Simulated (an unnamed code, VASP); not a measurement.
## MoSeS in VASP and in the unnamed code

The input INCAR:

```
PREC = Accurate
ENCUT = 400
EDIFF = 1E-6
ISMEAR = 0
SIGMA = 0.04
LREAL = F
LASPH = T
NELM = 120
ALGO = Normal
ISIF = 2
LWAVE = F
LCHARG = T
LDIPOL = T
IDIPOL = 3
DIPOL = 0.5 0.5 0.611
GGA = PS
IVDW = 13
LELF = T
LVHAR = T
LVACPOTAV = T
NBANDS = 20
GGA_COMPAT = F
NELMDL = -8
```

The input KPOINTS:

```
Automatic mesh
0
Gamma
  12 12 1
```

The input POSCAR:

```
MoSeS
1.0
    3.1854210977      0.0000000000      0.0000000000
   -1.5927105489      2.7586555924      0.0000000000
    0.0000000000      0.0000000000     25.1912758847
S Mo Se
1 1 1
Direct
    0.6666666667      0.3333333333      0.5456801663
    0.3333333333      0.6666666667      0.6108466671
    0.6666666667      0.3333333333      0.6778677563
```

Input for the unnamed code:

```yaml
crystal:
  lattice:
    - [3.1854210977, 0.0, 0.0]
    - [-1.5927105489, 2.7586555924, 0.0]
    - [0.0, 0.0, 25.1912758847]
  atoms:
    - { symbol: S, position: [0.6666666667, 0.3333333333, 0.5456801663] }
    - { symbol: Mo, position: [0.3333333333, 0.6666666667, 0.6108466671] }
    - { symbol: Se, position: [0.6666666667, 0.3333333333, 0.6778677563] }
basis:
  ecutwfc: 420
kpoints:
  mp_grid: { grid: [12, 12, 1] }
hamiltonian:
  xc: pbesol
  dispersion: d4
  pseudopotentials: { kind: paw, paw: { folder: soft_1 } }
scf:
  occupations: { method: gaussian, width: 0.04 }
  n_extra_bands: 7
  max_iter: 160
output:
  forces: true
  eigenvalues: true
  write_density: true
  write_potential: true
  elf: true
  volumetric_format: npy
efield:
  axis: 3
  dipole_correction: true
```

Alike in both runs: task single point; functional PBEsol; dispersion D4; k mesh 12 × 12 × 1; occupations gaussian, width 0.04 eV; no spin polarisation.

|  | VASP | unnamed code |
| --- | --- | --- |
| version | VASP 6.6.1 | unnamed code |
| potentials or method | VASP PAW PBE potentials, release 64 (S, Mo_sv, Se), cutoff 400 eV | scalar-relativistic, plane waves, PAW |
| valence electrons in the cell | 26 | 36 |

VASP gave:

```
gap on the k mesh at the Fermi level (eV) : 1.57
least direct gap on the mesh (eV)         : 1.83
rms of the force components (eV/Å)        : 0.818
```

Problem. Which values does the unnamed code return?

Solution. gap on the k mesh at the Fermi level (eV): 1.57; least direct gap on the mesh (eV): 1.83; rms of the force components (eV/Å): 0.808.

VASP's potentials were made for PBE, not for PBEsol, and the unnamed code warns of the same on its side. Atom by atom the forces differ by 0.023 eV/Å (rms over components). VASP's potentials hold 26 valence electrons a cell and the unnamed code's 36, so a difference there can come from the potentials and not from the codes.

Time and hardware:

- unnamed code: 2.3 s of wall time on 4 threads of an Intel Xeon 6975P-C (Granite Rapids), started by `dft run input.yaml --threads 4 --pin off --max-ram 10240MiB --backend cpu --events-out ev --progress --plain --runs-dir out`.

Each run was timed once on a shared host, so it is rough. A run may also have computed things that aren't shown. The unnamed code was a development build. These times show the scale of the cost.
